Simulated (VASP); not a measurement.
Input of a VASP 6.6.1 run:

File INCAR:

```
ALGO = Normal
EDIFF = 1E-6
ENCUT = 520
GGA = PS
ISIF = 2
ISMEAR = -1
LASPH = T
LCHARG = T
LELF = T
LREAL = F
LVHAR = T
LWAVE = F
NBANDS = 16
NELM = 60
PREC = Accurate
SIGMA = 0.05
```

KPOINTS

```
k-points
0
Gamma
  4 4 4
```

POSCAR

```
Cs
1.0
    0.0000000000      5.5275552004      5.5275552004
    5.5275552004      0.0000000000      5.5275552004
    5.5275552004      5.5275552004      0.0000000000
Cs
2
Direct
    0.0000000000      0.0000000000      0.0000000000
    0.2500000000      0.2500000000      0.2500000000
```

Potentials or basis: VASP PAW PBE potentials, release 64 (Cs_sv).

Launch:

```sh
$ cat potpaw_PBE.64/Cs_sv/POTCAR > POTCAR
$ mpirun -np 1 vasp_std > vasp.out
```

(1) What does it give for the pressure?

(2) Predict the band gap on the k mesh.

Results:

(1) 0.0 GPa.

(2) zero (bands 9 and 10 overlap by 0.12 eV).

Caveat: the PAW data sets were made with another functional, which shifts forces and pressure a little; spin-orbit coupling is left out, which moves the levels of the heavy elements.

The PBEsol single point behind this (2 atoms in its input) took 37 s of wall time on one MPI rank of Intel Xeon 6975P-C (Granite Rapids). The host was shared with other jobs, which can slow a run.
